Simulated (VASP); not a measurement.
# YCl in VASP: notebook

Runs on YCl. Level: PBE. Tasks: single point.

Everything below comes from runs of VASP 6.6.1. Logs are shortened: lines on timing, memory, paths and dates and some standing lists are left out, and cuts for length are marked.

### 1 The cell of the first run

The cell holds a disordered packing, 4 atoms: a = 5.420 Å, b = 4.582 Å, c = 5.295 Å, α = 103.64°, β = 100.88°, γ = 96.40°.

### 2 Single point, PBE

File INCAR:

```
SYSTEM = YCl
  ALGO = Normal
  EDIFF = 1E-6
  ENCUT = 400
  GGA = PE
  GGA_COMPAT = .FALSE.
  ISIF = 2
  ISMEAR = 0
  ISYM = 0
  LASPH = .TRUE.
  LCHARG = .TRUE.
  LELF = .TRUE.
  LREAL = .FALSE.
  LVHAR = .TRUE.
  LWAVE = .FALSE.
  NBANDS = 26
  NELM = 120
  PREC = Accurate
  SIGMA = 0.1
```

File KPOINTS:

```
k-points
0
G
  3 3 3
  0 0 0
```

File POSCAR:

```
YCl
1.0
    5.1677080000     -1.4273770000     -0.7948160000
    0.5684110000      4.4670010000     -0.8456250000
   -0.3031600000     -0.2425750000      5.2811350000
Cl Y
2 2
Direct
    0.7997157576      0.3101529699      0.3328733283
    0.0946837521      0.7391472932      0.6497837285
    0.2432435910      0.0185363429      0.2311720289
    0.6218790956      0.5481612006      0.8503543785
```

Potentials or basis: VASP PAW PBE potentials, release 64 (Cl, Y_sv).

Launch:

```
> cat potpaw_PBE.64/Cl/POTCAR potpaw_PBE.64/Y_sv/POTCAR > POTCAR
> mpirun -np 1 vasp_std > vasp.out
```

OUTCAR:

```text
SYSTEM = YCl
   EDIFF = 1E-6
   ENCUT = 400
   GGA = PE
   ISIF = 2
   ISMEAR = 0
   ISYM = 0
   LASPH = .TRUE.
   LREAL = .FALSE.
   NELM = 120
   PREC = Accurate

 ion  position               nearest neighbor table
   1  0.800  0.310  0.333-   2 2.44   3 2.95   4 3.04   3 3.05   4 3.07
   2  0.095  0.739  0.650-   1 2.44   3 2.96   3 3.00   4 3.07   4 3.15
   3  0.243  0.019  0.231-   1 2.95   2 2.96   2 3.00   1 3.05   4 3.66   4 3.67   4 3.72   4 4.11

   4  0.622  0.548  0.850-   1 3.04   2 3.07   1 3.07   2 3.15   3 3.66   3 3.67   3 3.72   3 4.11

IMPORTANT INFORMATION: All symmetrisations will be switched off!
NOSYMM: (Re-)initialisation of all symmetry stuff for point group C_1.

----------------------------------------------------------------------------------------

                                     Primitive cell

  volume of cell :     123.8026

  direct lattice vectors                    reciprocal lattice vectors
     5.167708000 -1.427377000 -0.794816000     0.188895119 -0.022176396  0.009824783
     0.568411000  4.467001000 -0.845625000     0.062445965  0.218496268  0.013620718
    -0.303160000 -0.242575000  5.281135000     0.038427863  0.031648453  0.193012849

  length of vectors
     5.419810287  4.581732275  5.295388135     0.190446016  0.227652458  0.199329590

  position of ions in fractional coordinates (direct lattice)
     0.799715758  0.310152970  0.332873328
     0.094683752  0.739147293  0.649783728
     0.243243591  0.018536343  0.231172029
     0.621879096  0.548161201  0.850354379

  ion indices of the primitive-cell ions
   primitive index   ion index
                 1           1
                 2           2
                 3           3
                 4           4

----------------------------------------------------------------------------------------

 KPOINTS: k-points

Automatic generation of k-mesh.
 Grid dimensions read from file:
 generate k-points for:    3    3    3

 Generating k-lattice:

  Cartesian coordinates                     Fractional coordinates (reciprocal lattice)
     0.062965040 -0.007392132  0.003274928     0.333333333  0.000000000 -0.000000000
     0.020815322  0.072832089  0.004540239    -0.000000000  0.333333333  0.000000000
     0.012809288  0.010549484  0.064337616     0.000000000  0.000000000  0.333333333

  Length of vectors
     0.063482005  0.075884153  0.066443197

  Shift w.r.t. Gamma in fractional coordinates (k-lattice)
     0.000000000  0.000000000  0.000000000

 Subroutine IBZKPT returns following result:
 ===========================================

 Found     14 irreducible k-points:

 Following reciprocal coordinates:
            Coordinates               Weight
  0.000000  0.000000  0.000000      1.000000
  0.333333  0.000000  0.000000      2.000000
  0.000000  0.333333  0.000000      2.000000
  0.333333  0.333333  0.000000      2.000000
 -0.333333  0.333333  0.000000      2.000000
  0.000000 -0.000000  0.333333      2.000000
  0.333333 -0.000000  0.333333      2.000000
 -0.333333 -0.000000  0.333333      2.000000
  0.000000  0.333333  0.333333      2.000000
  0.333333  0.333333  0.333333      2.000000
 -0.333333  0.333333  0.333333      2.000000
  0.000000 -0.333333  0.333333      2.000000
  0.333333 -0.333333  0.333333      2.000000
 -0.333333 -0.333333  0.333333      2.000000
   k-points           NKPTS =     14   k-points in BZ     NKDIM =     14   number of bands    NBANDS=     26
   number of dos      NEDOS =    301   number of ions     NIONS =      4
   total plane-waves  NPLWV =  38880
   dimension x,y,z NGX =    36 NGY =   30 NGZ =   36
   dimension x,y,z NGXF=    72 NGYF=   60 NGZF=   72
   ions per type =               2   2
   NGX,Y,Z   is equivalent  to a cutoff of  11.04, 10.89, 11.30 a.u.
   NGXF,Y,Z  is equivalent  to a cutoff of  22.09, 21.77, 22.60 a.u.
 SYSTEM =  YCl
   PREC   = accura    normal or accurate (medium, high low for compatibility)
   ISTART =      0    job   : 0-new  1-cont  2-samecut
   ICHARG =      2    charge: 1-file 2-atom 10-const
   ISPIN  =      1    spin polarized calculation?
   LNONCOLLINEAR =      F non collinear calculations
   LSORBIT =      F    spin-orbit coupling
   LASPH  =      T    aspherical Exc in radial PAW
   ENCUT  =  400.0 eV  29.40 Ry    5.42 a.u.   8.84  7.47  8.64*2*pi/ulx,y,z
   NELM   =    120;   NELMIN=  2; NELMDL= -5     # of ELM steps
   EDIFF  = 0.1E-05   stopping-criterion for ELM
   LREAL  =      F    real-space projection
   EDIFFG = 0.1E-04   stopping-criterion for IOM
   NSW    =      0    number of steps for IOM
   IBRION =     -1    ionic relax: 0-MD 1-quasi-New 2-CG
   NFREE  =      0    steps in history (QN), initial steepest desc. (CG)
   ISIF   =      2    stress and relaxation
   ISYM   =      0    0-nonsym 1-usesym 2-fastsym
   POTIM  = 0.5000    time-step for ionic-motion
   TEBEG  =    0.0;   TEEND  =   0.0 temperature during run
   PSTRESS=    0.0 pullay stress
   NELECT =      36.0000    total number of electrons
   NUPDOWN=      -1.0000    fix difference up-down
   EMIN   =  10.00;   EMAX   =-10.00  energy-range for DOS
   EFERMI =   0.00;   METHOD = LEGACY
   ISMEAR =     0;   SIGMA  =   0.10  broadening in eV -4-tet -1-fermi 0-gaus
   EFERMI_NEDOS =   21; number of points for ismear=-14 and -15
   IALGO  =     38    algorithm
   IMIX   =      4    mixing-type and parameters
     AMIX     =   0.40;   BMIX     =  1.00
     AMIX_MAG =   1.60;   BMIX_MAG =  1.00
  volume/ion in A,a.u.               =      30.95       208.87
  Fermi-wavevector in a.u.,A,eV,Ry     =   1.084590  2.049579 16.005026  1.176336
  Thomas-Fermi vector in A             =   2.220684
   LORBIT       =      0    0 simple, 1 ext, 2 COOP (PROOUT), +10 PAW based schemes
   GGA     = PE    functional components
   LHFCALC =     F    Hartree Fock is set to
   AEXX    =    0.0000 exact exchange contribution
   IVDW    =     0    specifies the selected vdW correction
   LEPSILON=     F    determine dielectric tensor
   LRPA    =     F    only Hartree local field effects (RPA)
 non-spin polarized calculation
 Gauss-broadening in eV      SIGMA  =   0.10
  energy-cutoff  :      400.00
  volume of cell :      123.80
 maximum number of plane-waves:      2264
   NGX = 17   NGY = 15   NGZ = 17

 number of electron      35.9999998 magnetization

 Free energy of the ion-electron system (eV)
  ---------------------------------------------------
  ext. energy  EPLUGINS =         0.00000000
  ---------------------------------------------------
  free energy    TOTEN  =       -18.56757290 eV

  energy without entropy =      -18.54036625  energy(sigma->0) =      -18.55396958

 E-fermi :   3.6144     XC(G=0):  -8.7146

 val. band max:        3.6096159034   @ k =   0.0000   0.3333   0.0000
 cond. band min:       3.6163660500   @ k =   0.3333  -0.3333   0.3333
 fundamental gap:      0.0067501467
 Fermi energy:         3.6143688379

 k-point     1 :       0.0000    0.0000    0.0000
  band No.  band energies     occupation
      1     -40.5072      2.00000
      2     -40.4102      2.00000
      3     -20.5196      2.00000
      4     -20.4647      2.00000
      5     -20.4473      2.00000
      6     -20.3731      2.00000
[... 18 lines left out ...]
     25       5.9231      0.00000
     26       6.4834      0.00000

 k-point     2 :       0.3333    0.0000    0.0000
  band No.  band energies     occupation
      1     -40.5062      2.00000
      2     -40.4110      2.00000
      3     -20.5195      2.00000
      4     -20.4724      2.00000
      5     -20.4253      2.00000
      6     -20.3780      2.00000
[... 18 lines left out ...]
     25       5.9657      0.00000
     26       6.3845      0.00000

 k-point     3 :       0.0000    0.3333    0.0000
  band No.  band energies     occupation
      1     -40.5057      2.00000
      2     -40.4108      2.00000
      3     -20.5355      2.00000
      4     -20.4630      2.00000
      5     -20.4115      2.00000
      6     -20.3734      2.00000
[... 18 lines left out ...]
     25       6.0619      0.00000
     26       6.4038      0.00000

 k-point     4 :       0.3333    0.3333    0.0000
  band No.  band energies     occupation
      1     -40.5052      2.00000
      2     -40.4112      2.00000
      3     -20.5417      2.00000
      4     -20.4720      2.00000
      5     -20.4109      2.00000
      6     -20.3931      2.00000
[... 18 lines left out ...]
     25       5.9600      0.00000
     26       6.5040      0.00000

 k-point     5 :      -0.3333    0.3333    0.0000
  band No.  band energies     occupation
      1     -40.5057      2.00000
      2     -40.4107      2.00000
      3     -20.5384      2.00000
      4     -20.4619      2.00000
      5     -20.4566      2.00000
      6     -20.3899      2.00000
[... 18 lines left out ...]
     25       6.2259      0.00000
     26       6.3385      0.00000

 k-point     6 :       0.0000   -0.0000    0.3333
  band No.  band energies     occupation
      1     -40.5061      2.00000
      2     -40.4111      2.00000
      3     -20.5229      2.00000
      4     -20.4756      2.00000
      5     -20.4233      2.00000
      6     -20.3695      2.00000
[... 18 lines left out ...]
     25       5.7973      0.00000
     26       6.1544      0.00000

 k-point     7 :       0.3333   -0.0000    0.3333
  band No.  band energies     occupation
      1     -40.5056      2.00000
      2     -40.4115      2.00000
      3     -20.5255      2.00000
      4     -20.4952      2.00000
      5     -20.4212      2.00000
      6     -20.3814      2.00000
[... 18 lines left out ...]
     25       5.9110      0.00000
     26       6.1132      0.00000

 k-point     8 :      -0.3333   -0.0000    0.3333
  band No.  band energies     occupation
      1     -40.5060      2.00000
      2     -40.4111      2.00000
      3     -20.5226      2.00000
      4     -20.4825      2.00000
      5     -20.4658      2.00000
      6     -20.3783      2.00000
[... 18 lines left out ...]
     25       5.8431      0.00000
     26       6.1295      0.00000

 k-point     9 :       0.0000    0.3333    0.3333
  band No.  band energies     occupation
      1     -40.5055      2.00000
      2     -40.4109      2.00000
      3     -20.5405      2.00000
      4     -20.4691      2.00000
      5     -20.4190      2.00000
      6     -20.3751      2.00000
[... 18 lines left out ...]
     25       5.9607      0.00000
     26       6.4908      0.00000

 k-point    10 :       0.3333    0.3333    0.3333
  band No.  band energies     occupation
      1     -40.5054      2.00000
      2     -40.4108      2.00000
      3     -20.5432      2.00000
      4     -20.4691      2.00000
      5     -20.4636      2.00000
      6     -20.3856      2.00000
[... 18 lines left out ...]
     25       6.0298      0.00000
     26       6.2218      0.00000

 k-point    11 :      -0.3333    0.3333    0.3333
  band No.  band energies     occupation
      1     -40.5051      2.00000
      2     -40.4111      2.00000
      3     -20.5390      2.00000
      4     -20.4836      2.00000
      5     -20.4191      2.00000
      6     -20.3926      2.00000
[... 18 lines left out ...]
     25       5.9138      0.00000
     26       6.0530      0.00000

 k-point    12 :       0.0000   -0.3333    0.3333
  band No.  band energies     occupation
      1     -40.5063      2.00000
      2     -40.4100      2.00000
      3     -20.5392      2.00000
      4     -20.4616      2.00000
      5     -20.4498      2.00000
      6     -20.3855      2.00000
[... 18 lines left out ...]
     25       6.1541      0.00000
     26       6.3762      0.00000

 k-point    13 :       0.3333   -0.3333    0.3333
  band No.  band energies     occupation
      1     -40.5056      2.00000
      2     -40.4107      2.00000
      3     -20.5383      2.00000
      4     -20.4728      2.00000
      5     -20.4219      2.00000
      6     -20.3947      2.00000
[... 18 lines left out ...]
     25       5.8713      0.00000
     26       6.1303      0.00000

 k-point    14 :      -0.3333   -0.3333    0.3333
  band No.  band energies     occupation
      1     -40.5055      2.00000
      2     -40.4107      2.00000
      3     -20.5396      2.00000
      4     -20.4725      2.00000
      5     -20.4267      2.00000
      6     -20.3852      2.00000
[... 18 lines left out ...]
     25       5.8222      0.00000
     26       6.2181      0.00000

------------------------ aborting loop because EDIFF is reached ----------------------------------------

  FORCE on cell =-STRESS in cart. coord.  units (eV):
  Direction    XX          YY          ZZ          XY          YZ          ZX
  --------------------------------------------------------------------------------------
  -------------------------------------------------------------------------------------
  Total        0.4411431     -0.6048304     -3.9643541      4.1003699      3.4580515      3.2110359
  in kB        5.7090031     -7.8273436    -51.3042372     53.0644701     44.7519803     41.5552558
  external PRESSURE =     -17.8075259 kB  Pullay stress =       0.0000000 kB

 VOLUME and BASIS-vectors are now :
 -----------------------------------------------------------------------------
  energy-cutoff  :      400.00
  volume of cell :      123.80
      direct lattice vectors                 reciprocal lattice vectors
     5.167708000 -1.427377000 -0.794816000     0.188895119 -0.022176396  0.009824783
     0.568411000  4.467001000 -0.845625000     0.062445965  0.218496268  0.013620718
    -0.303160000 -0.242575000  5.281135000     0.038427863  0.031648453  0.193012849

 POSITION                                       TOTAL-FORCE (eV/Angst)
 -----------------------------------------------------------------------------------
      4.20808      0.16321      0.86005        -2.605412     -2.133149     -1.776481
      0.71245      3.00900      2.73130         2.422331      2.084099      1.869639
      1.19747     -0.32047      1.01184        -0.062101      0.300491      0.131248
      3.26748      1.35471      3.53302         0.245182     -0.251440     -0.224405
 -----------------------------------------------------------------------------------
    total drift:                                0.000361     -0.000083     -0.000266

  FREE ENERGIE OF THE ION-ELECTRON SYSTEM (eV)
  ---------------------------------------------------
  free  energy   TOTEN  =       -18.5675728980 eV

  energy  without entropy=      -18.5403662538  energy(sigma->0) =      -18.55396958
```

It took 20 s on 1 thread of Intel Xeon 8481C, shared host; peak memory 0.2 GiB.

What came out:

```
Free energy            : -18.5676 eV
Pressure               : -1.8 GPa
Largest force          : 3.807 eV/Å
Band gap on the k mesh : zero (bands 18 and 19 overlap by 0.02 eV)
```

Forces on the atoms (eV/Å):
```
Cl  -2.605 -2.133 -1.776
Cl   2.422  2.084  1.870
Y   -0.062  0.300  0.131
Y    0.245 -0.251 -0.224
```

Stress tensor (GPa, compression positive):
```
 0.57  5.31  4.16
 5.31 -0.78  4.48
 4.16  4.48 -5.13
```

Levels at points of the mesh, in eV from the Fermi level:
```tsv
k point	band 15	band 16	band 17	band 18	band 19	band 20	band 21	band 22
(0.00, 0.00, 0.00)	-5.08	-3.04	-2.01	-0.20	0.09	0.84	0.99	1.52
```

Caveat: the k points lie up to 0.48 Å⁻¹ apart.

### 3 Single point, PBE

File INCAR:

```
  PREC = Accurate
  ENCUT = 400
  EDIFF = 1E-6
  ISMEAR = 0
  SIGMA = 0.1
  LREAL = F
  LASPH = T
  NELM = 120
  ALGO = Normal
  ISIF = 2
  LWAVE = F
  LCHARG = F
  GGA = PE
  NBANDS = 26
  ISYM = 0
  GGA_COMPAT = F
```

File KPOINTS:

```
regular mesh
0
Gamma
  3 3 3
```

File POSCAR:

```
YCl
1.0
    5.1677080000     -1.4273770000     -0.7948160000
    0.5684110000      4.4670010000     -0.8456250000
   -0.3031600000     -0.2425750000      5.2811350000
Cl Y
2 2
Direct
    0.7883307905      0.2729046146      0.3083662679
    0.1152355137      0.8187987676      0.6898295041
    0.2359162979      0.0204034020      0.2228363174
    0.6255514087      0.5293866093      0.8524943634
```

Potentials or basis: VASP PAW PBE potentials, release 64 (Cl, Y_sv).

Launch:

```
> cat potpaw_PBE.64/Cl/POTCAR potpaw_PBE.64/Y_sv/POTCAR > POTCAR
> mpirun -np 1 vasp_std > vasp.out
```

Run time: 41 s. Hardware: 1 thread of Intel Xeon 8481C, shared host; peak memory 0.2 GiB.

Results (log left out):

- Free energy: -19.5932 eV
- Pressure: -3.2 GPa
- Largest force: 0.997 eV/Å
- Band gap on the k mesh: zero (bands 18 and 19 overlap by 0.03 eV)

Forces in eV/Å, atoms in the order of the input:
```
Cl  -0.629 -0.497 -0.592
Cl   0.344  0.441  0.337
Y   -0.068  0.239  0.481
Y    0.353 -0.182 -0.226
```

Stress tensor (GPa, compression positive):
```
-2.35  1.96  1.19
 1.96 -2.49  2.43
 1.19  2.43 -4.82
```

Levels at points of the mesh, in eV from the Fermi level:
```tsv
k point	band 16	band 17	band 18	band 19	band 20	band 21
(0.00, 0.00, 0.00)	-4.37	-2.00	-0.13	0.08	0.91	1.04
```

Caveat: the k points lie up to 0.48 Å⁻¹ apart.

The gap in the log of VASP goes by the Fermi energy; the results here count the filled bands.